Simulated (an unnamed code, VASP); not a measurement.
## Two plane-wave programs on Yb3SnC

INCAR

```
ALGO = Normal ; EDIFF = 1E-7
ENCUT = 520 ; GGA = PE
ISIF = 2 ; ISMEAR = -1
ISPIN = 2 ; LASPH = True
LCHARG = False ; LMAXMIX = 6
LORBIT = 11 ; LREAL = False
LWAVE = False ; MAGMOM = 1 1 1 0 0
NBANDS = 57 ; NELM = 150
PREC = Accurate ; SIGMA = 0.05
```

Contents of KPOINTS:

```
k-points
0
Gamma
  5 5 5
```

Contents of POSCAR:

```
Yb3SnC
1.0
    5.9148470000      0.0000000000      0.0000000000
    0.0000000000      5.9148470000      0.0000000000
    0.0000000000      0.0000000000      5.9148470000
Yb Sn C
3 1 1
Direct
    0.5000000000      0.5000000000      0.0000000000
    0.5000000000      0.0000000000      0.5000000000
    0.0000000000      0.5000000000      0.5000000000
    0.5000000000      0.5000000000      0.5000000000
    0.0000000000      0.0000000000      0.0000000000
```

Contents of input.yaml:

```yaml
crystal:
  lattice:
    - [5.914847, 0.0, 0.0]
    - [0.0, 5.914847, 0.0]
    - [0.0, 0.0, 5.914847]
  atoms:
    - { symbol: Yb, position: [0.5, 0.5, 0.0], spin: 1.0 }
    - { symbol: Yb, position: [0.5, 0.0, 0.5], spin: 1.0 }
    - { symbol: Yb, position: [0.0, 0.5, 0.5], spin: 1.0 }
    - { symbol: Sn, position: [0.5, 0.5, 0.5] }
    - { symbol: C, position: [0.0, 0.0, 0.0] }
hamiltonian:
  xc: pbe
  pseudopotentials: { kind: paw }
magnetization:
  spin_polarized: true
kpoints:
  mp_grid: { grid: [5, 5, 5] }
scf:
  occupations: { method: fermi_dirac, width: 0.05 }
output:
  forces: true
  stress: true
  eigenvalues: true
```

Alike in both runs: task single point; functional PBE; k mesh 5 × 5 × 5; occupations fermi-dirac, width 0.05 eV; collinear spin.

|  | VASP | unnamed code |
| --- | --- | --- |
| version | VASP 6.6.1 | unnamed code |
| potentials or method | VASP PAW PBE potentials, release 64 (Yb, Sn_d, C) | unnamed-code PAW |
| plane-wave cutoff (eV) | 520 | 420 |
| valence electrons in the cell | 90 | 90 |

VASP gave:

* gap on the k mesh at the Fermi level (eV): none
* pressure (GPa): -0.7
* net moment per atom (μB): 0.38
* size of the moment on the site where the two differ most (μB): 0.83

Problem. Estimate the unnamed code's values.

Solution. gap on the k mesh at the Fermi level (eV): none; pressure (GPa): -0.3; net moment per atom (μB): 0.38; size of the moment on the site where the two differ most (μB): 1.81.

Site moments also hang on the region over which each program counts them. A gap of «none» marks a metal or a gap that the smearing closes.

Spin-orbit coupling is off throughout.

Cost of the runs:

|  | VASP | unnamed code |
| --- | --- | --- |
| wall time | not given | 16 s |
| run on | 1 core | 2 threads |
| processor | Intel Xeon Platinum 8488C (Sapphire Rapids) | Arm Neoverse V1 |
| launch command | `mpirun -np 1 vasp_std > vasp.out` | `dft run input.yaml --threads 2 --pin off --max-ram 5120MiB --backend cpu --events-out ev --progress --plain --runs-dir out` |

Each run was timed once on a shared host, so it is rough. A time includes anything else that the run computed. The unnamed code was a development build.
